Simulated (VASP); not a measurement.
# NdRe (Pm-3m) in VASP: single point with PBEsol

Aim: the single point of NdRe with PBEsol.

Program: VASP 6.6.1. These are calculated values, not measurements. Logs are shortened: lines on timing, memory, paths and dates and some standing lists are left out, and cuts for length are marked.

**1. The cell of the first run**

The structure is cubic, space group Pm-3m (No. 221). The conventional cell has a = 3.376 Å, b = 3.376 Å, c = 3.376 Å, α = 90.00°, β = 90.00°, γ = 90.00°. Nd (site symmetry m-3m) has 8 Re at 2.92 Å and 6 Nd at 3.38 Å within 3.9 Å. Within 3.9 Å of Re (site symmetry m-3m) lie 8 Nd at 2.92 Å and 6 Re at 3.38 Å.

**2. Single point, PBEsol, collinear spin, ferromagnetic start**

INCAR reads:

```
PREC = Accurate
ENCUT = 520
EDIFF = 1E-6
ISMEAR = 0
SIGMA = 0.05
LREAL = False
LASPH = True
NELM = 150
ALGO = Normal
ISIF = 2
LWAVE = False
LCHARG = True
ISPIN = 2
MAGMOM = 3 0
LORBIT = 11
LMAXMIX = 6
GGA = PS
LELF = True
LVHAR = True
NBANDS = 22
```

KPOINTS reads:

```
regular mesh
0
Gamma
  8 8 8
```

POSCAR reads:

```
NdRe
1.0
    3.3763305395      0.0000000000      0.0000000000
    0.0000000000      3.3763305395      0.0000000000
    0.0000000000      0.0000000000      3.3763305395
Nd Re
1 1
Direct
    0.0000000000      0.0000000000      0.0000000000
    0.5000000000      0.5000000000      0.5000000000
```

Potentials or basis: VASP PAW PBE potentials, release 64 (Nd, Re).

Run with:

```bash
> cat potpaw_PBE.64/Nd/POTCAR potpaw_PBE.64/Re/POTCAR > POTCAR
> mpirun -np 1 vasp_std > vasp.out
```

OUTCAR:

```text
PREC = Accurate
   ENCUT = 520
   EDIFF = 1E-6
   ISMEAR = 0
   LREAL = False
   LASPH = True
   NELM = 150
   ISIF = 2
   ISPIN = 2
   LORBIT = 11
   GGA = PS

 ion  position               nearest neighbor table
   1  0.000  0.000  0.000-   2 2.92   2 2.92   2 2.92   2 2.92   2 2.92   2 2.92   2 2.92   2 2.92

   2  0.500  0.500  0.500-   1 2.92   1 2.92   1 2.92   1 2.92   1 2.92   1 2.92   1 2.92   1 2.92

  LATTYP: Found a simple cubic cell.
 ALAT       =     3.3763305395

  Lattice vectors:

 A1 = (   3.3763305395,   0.0000000000,   0.0000000000)
 A2 = (   0.0000000000,   3.3763305395,   0.0000000000)
 A3 = (   0.0000000000,   0.0000000000,   3.3763305395)

Analysis of symmetry for initial positions (statically):
=====================================================================
 Subroutine PRICEL returns:
 Original cell was already a primitive cell.

 Routine SETGRP: Setting up the symmetry group for a
 simple cubic supercell.

 Subroutine GETGRP returns: Found 48 space group operations
 (whereof 48 operations were pure point group operations)
 out of a pool of 48 trial point group operations.

The static configuration has the point symmetry O_h .

Analysis of symmetry for dynamics (positions and initial velocities):
=====================================================================
 Subroutine PRICEL returns:
 Original cell was already a primitive cell.

 Routine SETGRP: Setting up the symmetry group for a
 simple cubic supercell.

 Subroutine GETGRP returns: Found 48 space group operations
 (whereof 48 operations were pure point group operations)
 out of a pool of 48 trial point group operations.

The dynamic configuration has the point symmetry O_h .

Analysis of structural, dynamic, and magnetic symmetry:
=====================================================================
 Subroutine PRICEL returns:
 Original cell was already a primitive cell.

 Routine SETGRP: Setting up the symmetry group for a
 simple cubic supercell.

 Subroutine GETGRP returns: Found 48 space group operations
 (whereof 48 operations were pure point group operations)
 out of a pool of 48 trial point group operations.

The overall configuration has the point symmetry O_h .

 Subroutine INISYM returns: Found 48 space group operations
 (whereof 48 operations are pure point group operations),
 and found     1 'primitive' translations

----------------------------------------------------------------------------------------

                                     Primitive cell

  volume of cell :      38.4888

  direct lattice vectors                    reciprocal lattice vectors
     3.376330540  0.000000000  0.000000000     0.296179532  0.000000000  0.000000000
     0.000000000  3.376330540  0.000000000     0.000000000  0.296179532  0.000000000
     0.000000000  0.000000000  3.376330540     0.000000000  0.000000000  0.296179532

  length of vectors
     3.376330540  3.376330540  3.376330540     0.296179532  0.296179532  0.296179532

  position of ions in fractional coordinates (direct lattice)
     0.000000000  0.000000000  0.000000000
     0.500000000  0.500000000  0.500000000

  ion indices of the primitive-cell ions
   primitive index   ion index
                 1           1
                 2           2

----------------------------------------------------------------------------------------

 KPOINTS: regular mesh

Automatic generation of k-mesh.
 Grid dimensions read from file:
 generate k-points for:    8    8    8

 Generating k-lattice:

  Cartesian coordinates                     Fractional coordinates (reciprocal lattice)
     0.037022442  0.000000000  0.000000000     0.125000000  0.000000000  0.000000000
     0.000000000  0.037022442  0.000000000     0.000000000  0.125000000  0.000000000
     0.000000000  0.000000000  0.037022442     0.000000000  0.000000000  0.125000000

  Length of vectors
     0.037022442  0.037022442  0.037022442

  Shift w.r.t. Gamma in fractional coordinates (k-lattice)
     0.000000000  0.000000000  0.000000000

 Subroutine IBZKPT returns following result:
 ===========================================

 Found     35 irreducible k-points:

 Following reciprocal coordinates:
            Coordinates               Weight
  0.000000  0.000000  0.000000      1.000000
  0.125000  0.000000  0.000000      6.000000
  0.250000  0.000000  0.000000      6.000000
  0.375000  0.000000  0.000000      6.000000
  0.500000  0.000000  0.000000      3.000000
  0.125000  0.125000  0.000000     12.000000
[... 16 lines left out ...]
  0.375000  0.375000  0.125000     24.000000
  0.500000  0.375000  0.125000     24.000000
 [... further k-points ...]
   k-points           NKPTS =     35   k-points in BZ     NKDIM =     35   number of bands    NBANDS=     22
   number of dos      NEDOS =    301   number of ions     NIONS =      2
   total plane-waves  NPLWV =  21952
   dimension x,y,z NGX =    28 NGY =   28 NGZ =   28
   dimension x,y,z NGXF=    56 NGYF=   56 NGZF=   56
   ions per type =               1   1
   NGX,Y,Z   is equivalent  to a cutoff of  13.79, 13.79, 13.79 a.u.
   NGXF,Y,Z  is equivalent  to a cutoff of  27.57, 27.57, 27.57 a.u.
 SYSTEM =  unknown system
   PREC   = accura    normal or accurate (medium, high low for compatibility)
   ISTART =      0    job   : 0-new  1-cont  2-samecut
   ICHARG =      2    charge: 1-file 2-atom 10-const
   ISPIN  =      2    spin polarized calculation?
   LNONCOLLINEAR =      F non collinear calculations
   LSORBIT =      F    spin-orbit coupling
   LASPH  =      T    aspherical Exc in radial PAW
   ENCUT  =  520.0 eV  38.22 Ry    6.18 a.u.   6.28  6.28  6.28*2*pi/ulx,y,z
   NELM   =    150;   NELMIN=  2; NELMDL= -5     # of ELM steps
   EDIFF  = 0.1E-05   stopping-criterion for ELM
   LREAL  =      F    real-space projection
   EDIFFG = 0.1E-04   stopping-criterion for IOM
   NSW    =      0    number of steps for IOM
   IBRION =     -1    ionic relax: 0-MD 1-quasi-New 2-CG
   NFREE  =      0    steps in history (QN), initial steepest desc. (CG)
   ISIF   =      2    stress and relaxation
   ISYM   =      2    0-nonsym 1-usesym 2-fastsym
   POTIM  = 0.5000    time-step for ionic-motion
   TEBEG  =    0.0;   TEEND  =   0.0 temperature during run
   PSTRESS=    0.0 pullay stress
   NELECT =      21.0000    total number of electrons
   NUPDOWN=      -1.0000    fix difference up-down
   EMIN   =  10.00;   EMAX   =-10.00  energy-range for DOS
   EFERMI =   0.00;   METHOD = LEGACY
   ISMEAR =     0;   SIGMA  =   0.05  broadening in eV -4-tet -1-fermi 0-gaus
   EFERMI_NEDOS =   21; number of points for ismear=-14 and -15
   IALGO  =     38    algorithm
   IMIX   =      4    mixing-type and parameters
     AMIX     =   0.40;   BMIX     =  1.00
     AMIX_MAG =   1.60;   BMIX_MAG =  1.00
  volume/ion in A,a.u.               =      19.24       129.87
  Fermi-wavevector in a.u.,A,eV,Ry     =   1.337734  2.527950 24.348050  1.789531
  Thomas-Fermi vector in A             =   2.466259
   LORBIT       =     11    0 simple, 1 ext, 2 COOP (PROOUT), +10 PAW based schemes
   GGA     = PS    functional components
   LHFCALC =     F    Hartree Fock is set to
   AEXX    =    0.0000 exact exchange contribution
   IVDW    =     0    specifies the selected vdW correction
   LEPSILON=     F    determine dielectric tensor
   LRPA    =     F    only Hartree local field effects (RPA)
 spin polarized calculation
 Gauss-broadening in eV      SIGMA  =   0.05
  energy-cutoff  :      520.00
  volume of cell :       38.49
 maximum number of plane-waves:      1064
 NGX is ok and might be reduce to    28
   NGX = 13   NGY = 13   NGZ = 13

 number of electron      21.0000000 magnetization      -0.0090851

 number of electron      21.0000000 magnetization       0.0044053

 Free energy of the ion-electron system (eV)
  ---------------------------------------------------
  ext. energy  EPLUGINS =         0.00000000
  ---------------------------------------------------
  free energy    TOTEN  =       -18.41006154 eV

  energy without entropy =      -18.39073149  energy(sigma->0) =      -18.40039652

 E-fermi :   6.9624     XC(G=0): -12.6706

 val. band max:        6.9591994973   @ k =   0.2500   0.1250   0.1250
 cond. band min:       6.9659865978   @ k =   0.5000   0.3750   0.3750
 fundamental gap:      0.0067871005
 Fermi energy:         6.9623974796

 spin component 1

 k-point     1 :       0.0000    0.0000    0.0000
  band No.  band energies     occupation
      1     -29.5291      1.00000
      2     -10.2208      1.00000
      3     -10.2208      1.00000
      4     -10.2208      1.00000
      5       1.0602      1.00000
      6       2.8224      1.00000
[... 14 lines left out ...]
     21      15.4214      0.00000
     22      15.4214      0.00000

 k-point     2 :       0.1250    0.0000    0.0000
  band No.  band energies     occupation
      1     -29.5088      1.00000
      2     -10.4694      1.00000
      3     -10.2149      1.00000
      4     -10.2149      1.00000
      5       1.4840      1.00000
      6       2.9540      1.00000
[... 14 lines left out ...]
     21      13.7304      0.00000
     22      15.1169      0.00000

 k-point     3 :       0.2500    0.0000    0.0000
  band No.  band energies     occupation
      1     -29.4592      1.00000
      2     -11.0172      1.00000
      3     -10.2009      1.00000
      4     -10.2009      1.00000
      5       2.5692      1.00000
      6       3.3178      1.00000
[... 14 lines left out ...]
     21      11.7750      0.00000
     22      14.3862      0.00000
[... 476 lines left out ...]
 k-point    23 :       0.3750    0.3750    0.1250
  band No.  band energies     occupation
      1     -29.3023      1.00000
      2     -11.2245      1.00000
      3     -11.1573      1.00000
      4     -10.2453      1.00000
      5       2.8727      1.00000
      6       4.3180      1.00000
[... 14 lines left out ...]
     21      14.4031      0.00000
     22      14.4973      0.00000

 k-point    24 :       0.5000    0.3750    0.1250
  band No.  band energies     occupation
      1     -29.2864      1.00000
      2     -11.3485      1.00000
      3     -11.1439      1.00000
      4     -10.2219      1.00000
      5       2.6530      1.00000
      6       4.2105      1.00000
[... 14 lines left out ...]
     21      14.9809      0.00000
     22      15.6015      0.00000

 [... further k-points ...]

 spin component 2

 k-point     1 :       0.0000    0.0000    0.0000
  band No.  band energies     occupation
      1     -29.5258      1.00000
      2     -10.2182      1.00000
      3     -10.2182      1.00000
      4     -10.2182      1.00000
      5       1.0601      1.00000
      6       2.8215      1.00000
[... 14 lines left out ...]
     21      15.4233      0.00000
     22      15.4233      0.00000

 k-point     2 :       0.1250    0.0000    0.0000
  band No.  band energies     occupation
      1     -29.5054      1.00000
      2     -10.4668      1.00000
      3     -10.2123      1.00000
      4     -10.2123      1.00000
      5       1.4839      1.00000
      6       2.9532      1.00000
[... 14 lines left out ...]
     21      13.7316      0.00000
     22      15.1188      0.00000

 k-point     3 :       0.2500    0.0000    0.0000
  band No.  band energies     occupation
      1     -29.4558      1.00000
      2     -11.0148      1.00000
      3     -10.1983      1.00000
      4     -10.1983      1.00000
      5       2.5691      1.00000
      6       3.3172      1.00000
[... 14 lines left out ...]
     21      11.7761      0.00000
     22      14.3881      0.00000
[... 476 lines left out ...]
 k-point    23 :       0.3750    0.3750    0.1250
  band No.  band energies     occupation
      1     -29.2989      1.00000
      2     -11.2222      1.00000
      3     -11.1549      1.00000
      4     -10.2427      1.00000
      5       2.8723      1.00000
      6       4.3174      1.00000
[... 14 lines left out ...]
     21      14.4036      0.00000
     22      14.4979      0.00000

 k-point    24 :       0.5000    0.3750    0.1250
  band No.  band energies     occupation
      1     -29.2830      1.00000
      2     -11.3462      1.00000
      3     -11.1415      1.00000
      4     -10.2193      1.00000
      5       2.6527      1.00000
      6       4.2099      1.00000
[... 14 lines left out ...]
     21      14.9816      0.00000
     22      15.6022      0.00000

 [... further k-points ...]
[... 5 lines left out ...]
  --------------------------------------------------------------------------------------
  -------------------------------------------------------------------------------------
  Total       -1.0547871     -1.0547871     -1.0547871      0.0000000      0.0000000      0.0000000
  in kB      -43.9076847    -43.9076847    -43.9076847      0.0000000      0.0000000      0.0000000
  external PRESSURE =     -43.9076847 kB  Pullay stress =       0.0000000 kB

 VOLUME and BASIS-vectors are now :
 -----------------------------------------------------------------------------
  energy-cutoff  :      520.00
  volume of cell :       38.49
      direct lattice vectors                 reciprocal lattice vectors
     3.376330540  0.000000000  0.000000000     0.296179532  0.000000000  0.000000000
     0.000000000  3.376330540  0.000000000     0.000000000  0.296179532  0.000000000
     0.000000000  0.000000000  3.376330540     0.000000000  0.000000000  0.296179532

 POSITION                                       TOTAL-FORCE (eV/Angst)
 -----------------------------------------------------------------------------------
      0.00000      0.00000      0.00000         0.000000      0.000000      0.000000
      1.68817      1.68817      1.68817         0.000000      0.000000      0.000000
 -----------------------------------------------------------------------------------
    total drift:                               -0.000000      0.000000     -0.000000

  FREE ENERGIE OF THE ION-ELECTRON SYSTEM (eV)
  ---------------------------------------------------
  free  energy   TOTEN  =       -18.4100615410 eV

  energy  without entropy=      -18.3907314898  energy(sigma->0) =      -18.40039652

 total charge

# of ion       s       p       d       f       tot
--------------------------------------------------
    1        2.012   5.255   0.873   3.029  11.169
    2        0.653   0.297   4.952   0.000   5.903
--------------------------------------------------
tot          2.664   5.552   5.826   3.029  17.071

 magnetization (x)

# of ion       s       p       d       f       tot
--------------------------------------------------
    1        0.000  -0.000   0.000   0.017   0.018
    2       -0.000   0.000  -0.003   0.000  -0.003
--------------------------------------------------
tot         -0.000  -0.000  -0.003   0.017   0.015
```

Wall time 2 min (1 thread of Intel Xeon Platinum 8259CL at 2.50GHz (Skylake/Cascade Lake), shared host); peak memory 0.22 GiB.

What came out:

* Free energy: -18.4101 eV
* Pressure: -4.4 GPa
* Net moment: 0.00 μB per cell
* Valence electrons inside the program's atomic spheres: Nd 11.17; Re 5.90

Caveat: the magnetic or orbital state may not be the lowest; the PAW data sets were made with another functional, which shifts forces and pressure a little; spin-orbit coupling is left out, which moves the levels of the heavy elements; without U or exact exchange the f levels are misplaced, which can close gaps and shift moments and volumes.
